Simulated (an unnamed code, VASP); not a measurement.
## Cs in VASP and in the unnamed code

```
CELL_PARAMETERS angstrom
9.59584 0.00000 0.00000
0.00000 9.59584 0.00000
0.00000 0.00000 9.59584
ATOMIC_POSITIONS crystal
Cs 0.00000 0.00000 0.00000
Cs 0.50000 0.50000 0.50000
Cs 0.25000 0.00000 0.50000
Cs 0.75000 0.00000 0.50000
Cs 0.50000 0.25000 0.00000
Cs 0.50000 0.75000 0.00000
Cs 0.00000 0.50000 0.25000
Cs 0.00000 0.50000 0.75000
```

Alike in both runs: task relaxation of cell and atoms; functional revPBE; k mesh 3 × 3 × 3; occupations fermi-dirac, width 0.1 eV; no spin polarisation.

|  | VASP | unnamed code |
| --- | --- | --- |
| version | VASP 6.6.1 | unnamed code |
| potentials or method | VASP PAW PBE potentials, release 64 (Cs_sv) | plane waves (420 eV) with PAW, scalar-relativistic |
| plane-wave cutoff (eV) | 600 | 420 |
| valence electrons in the cell | 72 | 72 |

|  | VASP | unnamed code | unnamed code less VASP |
| --- | --- | --- | --- |
| relaxed volume (Å³/atom) | 129.99 | 130.14 | +0.147 |
| relaxed length of the cell vector where the two differ most in proportion (Å) | 10.131 | 10.135 | +0.0038 |

VASP's potentials were made for PBE, not for revPBE.

Neither program's run includes spin-orbit coupling. Noted on VASP's run: the volume moved by over 15 %.

Cost of the runs:

|  | VASP | unnamed code |
| --- | --- | --- |
| wall time | not given | 24 s |
| run on | 1 core | 4 threads |
| processor | AMD EPYC 9R45 (Zen 5) | Arm Neoverse V1 |
| launch command | `mpirun -np 1 vasp_std > vasp.out` | `dft run input.yaml --threads 4 --pin off --max-ram 8192MiB --backend cpu --events-out ev --progress --plain --runs-dir out` |

Each time is that of a single run on a shared host, so it is rough. The unnamed code's time covers its whole relaxation, of 5 steps. The unnamed code was a development build.
